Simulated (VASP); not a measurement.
# Sb (Fm-3m) in VASP: single point with PBE

Aim: the single point of Sb with PBE.

Program: VASP 6.6.1. These are calculated values, not measurements. Logs are shortened: lines on timing, memory, paths and dates and some standing lists are left out, and cuts for length are marked.

## (1) The cell of the first run

Symmetry: Fm-3m, No. 225, cubic system. Conventional cell: a = 4.792 Å, b = 4.792 Å, c = 4.792 Å, α = 90.00°, β = 90.00°, γ = 90.00°. Within 4.5 Å of Sb (site symmetry m-3m) lie 12 Sb at 3.39 Å.

This isn't the form of Sb at room conditions, which is rhombohedral.

## (2) Single point, PBE

The input, INCAR:

```
SYSTEM = Sb
ALGO     = Normal         ! electronic algorithm
EDIFF    = 1E-6           ! SCF threshold, eV
ENCUT    = 500            ! plane-wave cutoff, eV
GGA      = PE             ! functional
GGA_COMPAT= .FALSE.      
ISIF     = 2              ! what is computed and relaxed
ISMEAR   = 0              ! smearing method
LASPH    = .TRUE.         ! aspherical terms in the spheres
LCHARG   = .TRUE.         ! write CHGCAR
LELF     = .TRUE.         ! ELF
LREAL    = .FALSE.        ! projectors in reciprocal space
LVHAR    = .TRUE.       
LWAVE    = .FALSE.        ! write WAVECAR
NBANDS   = 8              ! bands
NELM     = 120            ! most SCF steps
PREC     = Accurate       ! precision mode
SIGMA    = 0.05           ! smearing width, eV
```

The input, KPOINTS:

```
k-points
0
G
  16 16 16
  0 0 0
```

The input, POSCAR:

```
Sb
1.0
    0.0000000000      2.3959250772      2.3959250772
    2.3959250772      0.0000000000      2.3959250772
    2.3959250772      2.3959250772      0.0000000000
Sb
1
Direct
    0.0000000000      0.0000000000      0.0000000000
```

Potentials or basis: VASP PAW PBE potentials, release 64 (Sb).

Run with:

```bash
$ cat potpaw_PBE.64/Sb/POTCAR > POTCAR
$ mpirun -np 1 vasp_std > vasp.out
```

OUTCAR:

```text
SYSTEM = Sb
   EDIFF = 1E-6
   ENCUT = 500
   GGA = PE
   ISIF = 2
   ISMEAR = 0
   LASPH = .TRUE.
   LREAL = .FALSE.
   NELM = 120
   PREC = Accurate

 ion  position               nearest neighbor table
   1  0.000  0.000  0.000-

  LATTYP: Found a face centered cubic cell.
 ALAT       =     4.7918501544

  Lattice vectors:

 A1 = (   0.0000000000,   2.3959250772,   2.3959250772)
 A2 = (   2.3959250772,   0.0000000000,   2.3959250772)
 A3 = (   2.3959250772,   2.3959250772,   0.0000000000)

Analysis of symmetry for initial positions (statically):
=====================================================================
 Subroutine PRICEL returns:
 Original cell was already a primitive cell.

 Routine SETGRP: Setting up the symmetry group for a
 face centered cubic supercell.

 Subroutine GETGRP returns: Found 48 space group operations
 (whereof 48 operations were pure point group operations)
 out of a pool of 48 trial point group operations.

The static configuration has the point symmetry O_h .

Analysis of symmetry for dynamics (positions and initial velocities):
=====================================================================
 Subroutine PRICEL returns:
 Original cell was already a primitive cell.

 Routine SETGRP: Setting up the symmetry group for a
 face centered cubic supercell.

 Subroutine GETGRP returns: Found 48 space group operations
 (whereof 48 operations were pure point group operations)
 out of a pool of 48 trial point group operations.

The dynamic configuration has the point symmetry O_h .

 Subroutine INISYM returns: Found 48 space group operations
 (whereof 48 operations are pure point group operations),
 and found     1 'primitive' translations

----------------------------------------------------------------------------------------

                                     Primitive cell

  volume of cell :      27.5074

  direct lattice vectors                    reciprocal lattice vectors
     0.000000000  2.395925077  2.395925077    -0.208687661  0.208687661  0.208687661
     2.395925077  0.000000000  2.395925077     0.208687661 -0.208687661  0.208687661
     2.395925077  2.395925077  0.000000000     0.208687661  0.208687661 -0.208687661

  length of vectors
     3.388349739  3.388349739  3.388349739     0.361457632  0.361457632  0.361457632

[... 77 lines left out ...]
   NELM   =    120;   NELMIN=  2; NELMDL= -5     # of ELM steps
   EDIFF  = 0.1E-05   stopping-criterion for ELM
   LREAL  =      F    real-space projection
   EDIFFG = 0.1E-04   stopping-criterion for IOM
   NSW    =      0    number of steps for IOM
   IBRION =     -1    ionic relax: 0-MD 1-quasi-New 2-CG
   NFREE  =      0    steps in history (QN), initial steepest desc. (CG)
   ISIF   =      2    stress and relaxation
   ISYM   =      2    0-nonsym 1-usesym 2-fastsym
   POTIM  = 0.5000    time-step for ionic-motion
   TEBEG  =    0.0;   TEEND  =   0.0 temperature during run
   PSTRESS=    0.0 pullay stress
   NELECT =       5.0000    total number of electrons
   NUPDOWN=      -1.0000    fix difference up-down
   EMIN   =  10.00;   EMAX   =-10.00  energy-range for DOS
   EFERMI =   0.00;   METHOD = LEGACY
   ISMEAR =     0;   SIGMA  =   0.05  broadening in eV -4-tet -1-fermi 0-gaus
   EFERMI_NEDOS =   21; number of points for ismear=-14 and -15
   IALGO  =     38    algorithm
   IMIX   =      4    mixing-type and parameters
     AMIX     =   0.40;   BMIX     =  1.00
     AMIX_MAG =   1.60;   BMIX_MAG =  1.00
  volume/ion in A,a.u.               =      27.51       185.63
  Fermi-wavevector in a.u.,A,eV,Ry     =   0.927360  1.752456 11.700959  0.859996
  Thomas-Fermi vector in A             =   2.053421
   LORBIT       =      0    0 simple, 1 ext, 2 COOP (PROOUT), +10 PAW based schemes
   GGA     = PE    functional components
   LHFCALC =     F    Hartree Fock is set to
   AEXX    =    0.0000 exact exchange contribution
   IVDW    =     0    specifies the selected vdW correction
   LEPSILON=     F    determine dielectric tensor
   LRPA    =     F    only Hartree local field effects (RPA)
 non-spin polarized calculation
 Gauss-broadening in eV      SIGMA  =   0.05
  energy-cutoff  :      500.00
  volume of cell :       27.51
 maximum number of plane-waves:       725
 NGX is ok and might be reduce to    28

 number of electron       5.0000000 magnetization

 Free energy of the ion-electron system (eV)
  ---------------------------------------------------
  ext. energy  EPLUGINS =         0.00000000
  ---------------------------------------------------
  free energy    TOTEN  =        -3.81806518 eV

  energy without entropy =       -3.81627016  energy(sigma->0) =       -3.81716767

 E-fermi :   8.2133     XC(G=0): -10.1411

 val. band max:        8.2095310700   @ k =   0.4375   0.2500   0.0000
 cond. band min:       8.2320850941   @ k =   0.5000   0.4375   0.0625
 fundamental gap:      0.0225540241
 Fermi energy:         8.2132645737

 k-point     1 :       0.0000    0.0000    0.0000
  band No.  band energies     occupation
      1      -4.5116      2.00000
      2      13.4131      0.00000
      3      13.4131      0.00000
      4      13.4131      0.00000
      5      18.1334      0.00000
      6      18.1334      0.00000
      7      18.1334      0.00000
      8      18.4920      0.00000
[... 243 lines left out ...]
 k-point    24 :      -0.0625    0.0625    0.0000
  band No.  band energies     occupation
      1      -4.3099      2.00000
      2      11.9913      0.00000
      3      12.5679      0.00000
      4      13.4310      0.00000
      5      17.1814      0.00000
      6      18.2782      0.00000
      7      18.7092      0.00000
      8      20.5742      0.00000

 [... further k-points ...]

------------------------ aborting loop because EDIFF is reached ----------------------------------------

  FORCE on cell =-STRESS in cart. coord.  units (eV):
  Direction    XX          YY          ZZ          XY          YZ          ZX
  --------------------------------------------------------------------------------------
  -------------------------------------------------------------------------------------
  Total       -0.0295737     -0.0295737     -0.0295737      0.0000000      0.0000000      0.0000000
  in kB       -1.7225278     -1.7225278     -1.7225278      0.0000000      0.0000000      0.0000000
  external PRESSURE =      -1.7225278 kB  Pullay stress =       0.0000000 kB

 VOLUME and BASIS-vectors are now :
 -----------------------------------------------------------------------------
  energy-cutoff  :      500.00
  volume of cell :       27.51
      direct lattice vectors                 reciprocal lattice vectors
     0.000000000  2.395925077  2.395925077    -0.208687661  0.208687661  0.208687661
     2.395925077  0.000000000  2.395925077     0.208687661 -0.208687661  0.208687661
     2.395925077  2.395925077  0.000000000     0.208687661  0.208687661 -0.208687661

 POSITION                                       TOTAL-FORCE (eV/Angst)
 -----------------------------------------------------------------------------------
      0.00000      0.00000      0.00000         0.000000     -0.000000      0.000000
 -----------------------------------------------------------------------------------
    total drift:                                0.000000      0.000000      0.000000

  FREE ENERGIE OF THE ION-ELECTRON SYSTEM (eV)
  ---------------------------------------------------
  free  energy   TOTEN  =        -3.8180651832 eV

  energy  without entropy=       -3.8162701635  energy(sigma->0) =       -3.81716767
```

stdout:

```text
POSCAR found type information on POSCAR Sb
 POSCAR found :  1 types and       1 ions
 scaLAPACK will be used
 LDA part: xc-table for (Slater+PW92), standard interpolation
 POSCAR, INCAR and KPOINTS ok, starting setup
 FFT: planning ... GRIDC
 FFT: planning ... GRID_SOFT
 FFT: planning ... GRID
 WAVECAR not read
 entering main loop
```

Wall time 19 s (1 thread of Intel Xeon (Emerald Rapids), shared host); peak memory 0.17 GiB.

What came out:

```
Free energy            : -3.8181 eV
Pressure               : -0.2 GPa
Band gap on the k mesh : zero (an odd number of electrons rules out a gap without spin polarisation)
```

Levels at points of the mesh, in eV from the Fermi level:
| k point | band 1 | band 2 | band 3 | band 4 | band 5 |
| --- | --- | --- | --- | --- | --- |
| (0.00, 0.00, 0.00) | -12.72 | 5.20 | 5.20 | 5.20 | 9.92 |
| (0.50, 0.00, 0.00) | -9.09 | -5.64 | 3.56 | 3.56 | 8.07 |
| (0.50, 0.50, 0.00) | -7.53 | -4.77 | 0.41 | 0.41 | 4.16 |

Caveat: spin-orbit coupling is left out, which moves the levels of the heavy elements; an odd number of electrons without spin polarisation forces a metal; a magnetic or distorted state may lie lower.

The gap in the log of VASP goes by the Fermi energy; the results here count the filled bands.